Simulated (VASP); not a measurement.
# ZrW2 in VASP: further runs

Runs on ZrW2. Level: PBE. Tasks: single point.

Everything below comes from runs of VASP 6.6.1. Logs are shortened: lines on timing, memory, paths and dates and some standing lists are left out, and cuts for length are marked.

**1. The cell of the first run**

The cell holds a slab with vacuum, 6 atoms: a = 5.303 Å, b = 5.326 Å, c = 12.609 Å, α = 90.00°, β = 90.00°, γ = 59.80°.

**2. Single point, PBE**

INCAR

```
PREC = Accurate
ENCUT = 400
EDIFF = 1E-6
ISMEAR = -1
SIGMA = 0.05
LREAL = False
LASPH = True
NELM = 120
ALGO = Normal
ISIF = 2
LWAVE = False
LCHARG = False
GGA = PE
NBANDS = 49
GGA_COMPAT = False
NELMDL = -8
```

KPOINTS

```
Automatic mesh
0
Gamma
  3 3 2
```

POSCAR

```
ZrW2
1.0
    5.3033560000      0.0000000000      0.0000000000
    2.6791360000      4.6027740000      0.0000000000
    0.0000000000      0.0000000000     12.6086330000
Zr W
2 4
Direct
    0.1932558137      0.1951616569      0.1964219277
    0.5782845354      0.4917623590      0.2758734432
    0.6771997643      0.6728742276      0.0512083269
    0.6689001728      0.2092388199      0.0540949205
    0.1603118729      0.6852978226      0.0577297317
    0.8836309882      0.8493743121      0.2398853230
```

Potentials or basis: VASP PAW PBE potentials, release 64 (Zr_sv, W_sv).

Launch:

```sh
$ cat potpaw_PBE.64/Zr_sv/POTCAR potpaw_PBE.64/W_sv/POTCAR > POTCAR
$ mpirun -np 1 vasp_std > vasp.out
```

OUTCAR:

```text
PREC = Accurate
   ENCUT = 400
   EDIFF = 1E-6
   ISMEAR = -1
   LREAL = False
   LASPH = True
   NELM = 120
   ISIF = 2
   GGA = PE
   NELMDL = -8

 ion  position               nearest neighbor table
   1  0.193  0.195  0.196-   2 2.99   6 3.06   6 3.07   5 3.07   4 3.13   3 3.21   6 3.21   3 3.24
                             4 3.28   2 3.30   5 3.31   2 3.39
   2  0.578  0.492  0.276-   1 2.99   6 2.99   6 3.09   4 3.10   3 3.12   6 3.22   1 3.30   5 3.35
                             1 3.39
   3  0.677  0.673  0.051-   4 2.49   5 2.60   5 2.71   4 2.83   6 2.96   2 3.12   1 3.21   1 3.24

   4  0.669  0.209  0.054-   3 2.49   5 2.61   5 2.70   3 2.83   6 2.87   2 3.10   1 3.13   1 3.28

   5  0.160  0.685  0.058-   3 2.60   4 2.61   6 2.63   4 2.70   3 2.71   1 3.07   1 3.31   2 3.35

   6  0.884  0.849  0.240-   5 2.63   4 2.87   3 2.96   2 2.99   1 3.06   1 3.07   2 3.09   1 3.21
                             2 3.22

  LATTYP: Found a simple monoclinic cell.
 ALAT       =     5.2983071923
 B/A-ratio  =     2.3797474443
 C/A-ratio  =     1.0009529096
 COS(beta)  =    -0.4952940448

  Lattice vectors:

 A1 = (   2.6242200000,  -4.6027740000,   0.0000000000)
 A2 = (   0.0000000000,   0.0000000000,  12.6086330000)
 A3 = (  -5.3033560000,   0.0000000000,   0.0000000000)

Analysis of symmetry for initial positions (statically):
=====================================================================
 Subroutine PRICEL returns:
 Original cell was already a primitive cell.

 Routine SETGRP: Setting up the symmetry group for a
 simple monoclinic supercell.

 Subroutine GETGRP returns: Found  1 space group operations
 (whereof  1 operations were pure point group operations)
 out of a pool of  4 trial point group operations.

The static configuration has the point symmetry C_1 .

Analysis of symmetry for dynamics (positions and initial velocities):
=====================================================================
 Subroutine PRICEL returns:
 Original cell was already a primitive cell.

 Routine SETGRP: Setting up the symmetry group for a
 simple monoclinic supercell.

 Subroutine GETGRP returns: Found  1 space group operations
 (whereof  1 operations were pure point group operations)
 out of a pool of  4 trial point group operations.

The dynamic configuration has the point symmetry C_1 .

 Subroutine INISYM returns: Found  1 space group operations
 (whereof  1 operations are pure point group operations),
 and found     1 'primitive' translations

----------------------------------------------------------------------------------------

                                     Primitive cell

  volume of cell :     307.7786

  direct lattice vectors                    reciprocal lattice vectors
     5.303356000  0.000000000  0.000000000     0.188559848 -0.109755003  0.000000000
     2.679136000  4.602774000  0.000000000     0.000000000  0.217260287  0.000000000
     0.000000000  0.000000000 12.608633000     0.000000000  0.000000000  0.079310739

  length of vectors
     5.303356000  5.325720440 12.608633000     0.218176481  0.217260287  0.079310739

  position of ions in fractional coordinates (direct lattice)
     0.193255814  0.195161657  0.196421928
     0.578284535  0.491762359  0.275873443
     0.677199764  0.672874228  0.051208327
     0.668900173  0.209238820  0.054094920
     0.160311873  0.685297823  0.057729732
     0.883630988  0.849374312  0.239885323

  ion indices of the primitive-cell ions
   primitive index   ion index
                 1           1
                 2           2
                 3           3
                 4           4
                 5           5
                 6           6

----------------------------------------------------------------------------------------

 KPOINTS: Automatic mesh

Automatic generation of k-mesh.
 Grid dimensions read from file:
 generate k-points for:    3    3    2

 Generating k-lattice:

  Cartesian coordinates                     Fractional coordinates (reciprocal lattice)
     0.062853283 -0.036585001  0.000000000     0.333333333  0.000000000  0.000000000
     0.000000000  0.072420096  0.000000000     0.000000000  0.333333333  0.000000000
     0.000000000  0.000000000  0.039655369     0.000000000  0.000000000  0.500000000

  Length of vectors
     0.072725494  0.072420096  0.039655369

  Shift w.r.t. Gamma in fractional coordinates (k-lattice)
     0.000000000  0.000000000  0.000000000

 Subroutine IBZKPT returns following result:
 ===========================================

 Found     10 irreducible k-points:

 Following reciprocal coordinates:
            Coordinates               Weight
  0.000000  0.000000  0.000000      1.000000
  0.333333  0.000000  0.000000      2.000000
  0.000000  0.333333  0.000000      2.000000
  0.333333  0.333333  0.000000      2.000000
 -0.333333  0.333333  0.000000      2.000000
  0.000000  0.000000  0.500000      1.000000
  0.333333  0.000000  0.500000      2.000000
  0.000000  0.333333  0.500000      2.000000
  0.333333  0.333333  0.500000      2.000000
 -0.333333  0.333333  0.500000      2.000000
   k-points           NKPTS =     10   k-points in BZ     NKDIM =     10   number of bands    NBANDS=     49
   number of dos      NEDOS =    301   number of ions     NIONS =      6
   total plane-waves  NPLWV = 108864
   dimension x,y,z NGX =    36 NGY =   36 NGZ =   84
   dimension x,y,z NGXF=    72 NGYF=   72 NGZF=  168
   ions per type =               2   4
   NGX,Y,Z   is equivalent  to a cutoff of  11.29, 11.24, 11.08 a.u.
   NGXF,Y,Z  is equivalent  to a cutoff of  22.57, 22.48, 22.15 a.u.
 SYSTEM =  unknown system
   PREC   = accura    normal or accurate (medium, high low for compatibility)
   ISTART =      0    job   : 0-new  1-cont  2-samecut
   ICHARG =      2    charge: 1-file 2-atom 10-const
   ISPIN  =      1    spin polarized calculation?
   LNONCOLLINEAR =      F non collinear calculations
   LSORBIT =      F    spin-orbit coupling
   LASPH  =      T    aspherical Exc in radial PAW
   ENCUT  =  400.0 eV  29.40 Ry    5.42 a.u.   8.65  8.68 20.56*2*pi/ulx,y,z
   NELM   =    120;   NELMIN=  2; NELMDL= -8     # of ELM steps
   EDIFF  = 0.1E-05   stopping-criterion for ELM
   LREAL  =      F    real-space projection
   EDIFFG = 0.1E-04   stopping-criterion for IOM
   NSW    =      0    number of steps for IOM
   IBRION =     -1    ionic relax: 0-MD 1-quasi-New 2-CG
   NFREE  =      0    steps in history (QN), initial steepest desc. (CG)
   ISIF   =      2    stress and relaxation
   ISYM   =      2    0-nonsym 1-usesym 2-fastsym
   POTIM  = 0.5000    time-step for ionic-motion
   TEBEG  =    0.0;   TEEND  =   0.0 temperature during run
   PSTRESS=    0.0 pullay stress
   NELECT =      80.0000    total number of electrons
   NUPDOWN=      -1.0000    fix difference up-down
   EMIN   =  10.00;   EMAX   =-10.00  energy-range for DOS
   EFERMI =   0.00;   METHOD = LEGACY
   ISMEAR =    -1;   SIGMA  =   0.05  broadening in eV -4-tet -1-fermi 0-gaus
   EFERMI_NEDOS =   21; number of points for ismear=-14 and -15
   IALGO  =     38    algorithm
   IMIX   =      4    mixing-type and parameters
     AMIX     =   0.40;   BMIX     =  1.00
     AMIX_MAG =   1.60;   BMIX_MAG =  1.00
  volume/ion in A,a.u.               =      51.30       346.17
  Fermi-wavevector in a.u.,A,eV,Ry     =   1.044781  1.974350 14.851681  1.091568
  Thomas-Fermi vector in A             =   2.179549
   LORBIT       =      0    0 simple, 1 ext, 2 COOP (PROOUT), +10 PAW based schemes
   GGA     = PE    functional components
   LHFCALC =     F    Hartree Fock is set to
   AEXX    =    0.0000 exact exchange contribution
   IVDW    =     0    specifies the selected vdW correction
   LEPSILON=     F    determine dielectric tensor
   LRPA    =     F    only Hartree local field effects (RPA)
 non-spin polarized calculation
  energy-cutoff  :      400.00
  volume of cell :      307.78
 maximum number of plane-waves:      5607
 NGX is ok and might be reduce to    36
   NGX = 17   NGY = 17   NGZ = 41

 number of electron      80.0000005 magnetization

 Free energy of the ion-electron system (eV)
  ---------------------------------------------------
  ext. energy  EPLUGINS =         0.00000000
  ---------------------------------------------------
  free energy    TOTEN  =       -59.55303678 eV

  energy without entropy =      -59.47067903  energy(sigma->0) =      -59.51185791

 E-fermi :   1.0279     XC(G=0):  -6.1582

 val. band max:        1.0036756896   @ k =   0.3333   0.0000   0.5000
 cond. band min:       1.0611945800   @ k =  -0.3333   0.3333   0.5000
 fundamental gap:      0.0575188904
 Fermi energy:         1.0278635836

 k-point     1 :       0.0000    0.0000    0.0000
  band No.  band energies     occupation
      1     -72.7988      2.00000
      2     -72.7048      2.00000
      3     -72.6495      2.00000
      4     -72.6440      2.00000
      5     -48.0420      2.00000
      6     -47.8791      2.00000
[... 41 lines left out ...]
     48       3.2846      0.00000
     49       3.5914      0.00000

 k-point     2 :       0.3333    0.0000    0.0000
  band No.  band energies     occupation
      1     -72.7737      2.00000
      2     -72.7122      2.00000
      3     -72.6692      2.00000
      4     -72.6423      2.00000
      5     -48.0358      2.00000
      6     -47.8858      2.00000
[... 41 lines left out ...]
     48       2.8140      0.00000
     49       3.3690      0.00000

 k-point     3 :       0.0000    0.3333    0.0000
  band No.  band energies     occupation
      1     -72.7760      2.00000
      2     -72.7109      2.00000
      3     -72.6662      2.00000
      4     -72.6443      2.00000
      5     -48.0389      2.00000
      6     -47.8828      2.00000
[... 41 lines left out ...]
     48       2.9136      0.00000
     49       3.1074      0.00000

 k-point     4 :       0.3333    0.3333    0.0000
  band No.  band energies     occupation
      1     -72.7711      2.00000
      2     -72.7139      2.00000
      3     -72.6792      2.00000
      4     -72.6332      2.00000
      5     -48.0378      2.00000
      6     -47.8839      2.00000
[... 41 lines left out ...]
     48       2.8926      0.00000
     49       3.1419      0.00000

 k-point     5 :      -0.3333    0.3333    0.0000
  band No.  band energies     occupation
      1     -72.7485      2.00000
      2     -72.7291      2.00000
      3     -72.6816      2.00000
      4     -72.6385      2.00000
      5     -48.0351      2.00000
      6     -47.8868      2.00000
[... 41 lines left out ...]
     48       2.7398      0.00000
     49       3.1744      0.00000

 k-point     6 :       0.0000    0.0000    0.5000
  band No.  band energies     occupation
      1     -72.7988      2.00000
      2     -72.7048      2.00000
      3     -72.6494      2.00000
      4     -72.6440      2.00000
      5     -48.0420      2.00000
      6     -47.8791      2.00000
[... 41 lines left out ...]
     48       3.2855      0.00000
     49       3.5989      0.00000

 k-point     7 :       0.3333    0.0000    0.5000
  band No.  band energies     occupation
      1     -72.7737      2.00000
      2     -72.7123      2.00000
      3     -72.6692      2.00000
      4     -72.6423      2.00000
      5     -48.0358      2.00000
      6     -47.8858      2.00000
[... 41 lines left out ...]
     48       2.8086      0.00000
     49       3.3657      0.00000

 k-point     8 :       0.0000    0.3333    0.5000
  band No.  band energies     occupation
      1     -72.7759      2.00000
      2     -72.7109      2.00000
      3     -72.6663      2.00000
      4     -72.6443      2.00000
      5     -48.0389      2.00000
      6     -47.8828      2.00000
[... 41 lines left out ...]
     48       2.9034      0.00000
     49       3.1009      0.00000

 k-point     9 :       0.3333    0.3333    0.5000
  band No.  band energies     occupation
      1     -72.7711      2.00000
      2     -72.7139      2.00000
      3     -72.6792      2.00000
      4     -72.6332      2.00000
      5     -48.0378      2.00000
      6     -47.8839      2.00000
[... 41 lines left out ...]
     48       2.8941      0.00000
     49       3.1317      0.00000

 k-point    10 :      -0.3333    0.3333    0.5000
  band No.  band energies     occupation
      1     -72.7485      2.00000
      2     -72.7291      2.00000
      3     -72.6816      2.00000
      4     -72.6385      2.00000
      5     -48.0351      2.00000
      6     -47.8868      2.00000
[... 41 lines left out ...]
     48       2.7402      0.00000
     49       3.1649      0.00000

------------------------ aborting loop because EDIFF is reached ----------------------------------------

  FORCE on cell =-STRESS in cart. coord.  units (eV):
  Direction    XX          YY          ZZ          XY          YZ          ZX
  --------------------------------------------------------------------------------------
  -------------------------------------------------------------------------------------
  Total       -9.0406835    -10.4728662     -8.7860831     -0.5146961      0.4932486     -1.3441058
  in kB      -47.0623287    -54.5177221    -45.7369767     -2.6793101      2.5676628     -6.9968987
  external PRESSURE =     -49.1056758 kB  Pullay stress =       0.0000000 kB

 VOLUME and BASIS-vectors are now :
 -----------------------------------------------------------------------------
  energy-cutoff  :      400.00
  volume of cell :      307.78
      direct lattice vectors                 reciprocal lattice vectors
     5.303356000  0.000000000  0.000000000     0.188559848 -0.109755003  0.000000000
     2.679136000  4.602774000  0.000000000     0.000000000  0.217260287  0.000000000
     0.000000000  0.000000000 12.608633000     0.000000000  0.000000000  0.079310739

 POSITION                                       TOTAL-FORCE (eV/Angst)
 -----------------------------------------------------------------------------------
      1.54777      0.89829      2.47661         0.125225     -0.408250     -1.572166
      4.38435      2.26347      3.47839        -0.537301      0.497258     -1.117042
      5.39415      3.09709      0.64567         0.103741      0.619300      1.412134
      4.10799      0.96308      0.68206        -0.019847     -0.701538      1.027567
      2.68620      3.15427      0.72789         0.362111      0.054920      1.397965
      6.96180      3.90948      3.02463        -0.033929     -0.061689     -1.148458
 -----------------------------------------------------------------------------------
    total drift:                               -0.000394      0.000233     -0.000477

  FREE ENERGIE OF THE ION-ELECTRON SYSTEM (eV)
  ---------------------------------------------------
  free  energy   TOTEN  =       -59.5530367839 eV

  energy  without entropy=      -59.4706790266  energy(sigma->0) =      -59.51185791
```

It took 6.3 min on 1 thread of Intel Xeon 8259CL, shared host; peak memory 0.35 GiB.

Results:

```
Free energy            : -59.5530 eV
Largest force          : 1.629 eV/Å
Band gap on the k mesh : zero (bands 40 and 41 overlap by 0.26 eV)
```

Forces in eV/Å, atoms in the order of the input:
```
Zr   0.125 -0.408 -1.572
Zr  -0.537  0.497 -1.117
W    0.104  0.619  1.412
W   -0.020 -0.702  1.028
W    0.362  0.055  1.398
W   -0.034 -0.062 -1.148
```

Levels at points of the mesh, in eV from the Fermi level:
```
           k point  band 36  band 37  band 38  band 39  band 40  band 41  band 42  band 43  band 44  band 45
(0.00, 0.00, 0.00)    -0.70    -0.66    -0.17     0.06     0.24     0.28     1.11     1.26     1.46     1.58
(0.00, 0.00, 0.50)    -0.70    -0.66    -0.17     0.06     0.24     0.28     1.11     1.26     1.46     1.58
```

Caveat: the k points lie up to 0.46 Å⁻¹ apart; there is no dipole correction, which matters where the two faces differ; spin-orbit coupling is left out, which moves the levels of the heavy elements.

**3. Single point, PBE**

INCAR

```
SYSTEM = ZrW2
PREC = Accurate ; ENCUT = 400
EDIFF = 1E-6 ; ISMEAR = -1
SIGMA = 0.05 ; LREAL = .False.
LASPH = .True. ; NELM = 120
ALGO = Normal ; ISIF = 2
LWAVE = .False. ; LCHARG = .False.
GGA = PE ; NBANDS = 49
GGA_COMPAT = .False. ; NELMDL = -8
```

KPOINTS

```
regular mesh
0
Gamma
  3 3 2
  0 0 0
```

POSCAR

```
ZrW2
1.0
    5.3033560000      0.0000000000      0.0000000000
    2.6791360000      4.6027740000      0.0000000000
    0.0000000000      0.0000000000     12.6086330000
Zr W
2 4
Direct
    0.2005315490      0.1903150144      0.1904539533
    0.5743775800      0.4951626997      0.2716507015
    0.6721955055      0.6767375500      0.0560827649
    0.6657368235      0.2124284182      0.0563298178
    0.1675524552      0.6773682566      0.0588739477
    0.8828861027      0.8509690026      0.2366885451
```

Potentials or basis: VASP PAW PBE potentials, release 64 (Zr_sv, W_sv).

Launch:

```sh
$ cat potpaw_PBE.64/Zr_sv/POTCAR potpaw_PBE.64/W_sv/POTCAR > POTCAR
$ mpirun -np 1 vasp_std > vasp.out
```

Wall time 6.5 min (1 thread of Intel Xeon 8259CL, shared host); peak memory 0.35 GiB.

Results (log left out):

* Free energy: -59.8829 eV
* Largest force: 1.486 eV/Å
* Band gap on the k mesh: zero (bands 40 and 41 overlap by 0.24 eV)

Forces in eV/Å, atoms in the order of the input:
```
Zr  -0.120 -0.312 -1.177
Zr  -0.404  0.439 -0.732
W    0.386  0.882  1.041
W    0.225 -1.223  0.814
W   -0.027  0.292  1.044
W   -0.060 -0.079 -0.989
```

Levels at points of the mesh, in eV from the Fermi level:
```tsv
k point	band 38	band 39	band 40	band 41	band 42	band 43
(0.00, 0.00, 0.00)	-0.14	0.06	0.22	0.30	1.12	1.27
(0.00, 0.00, 0.50)	-0.14	0.06	0.22	0.30	1.12	1.27
```

Caveat: the k points lie up to 0.46 Å⁻¹ apart; there is no dipole correction, which matters where the two faces differ; spin-orbit coupling is left out, which moves the levels of the heavy elements.

The gap in the log of VASP goes by the Fermi energy; the results here count the filled bands.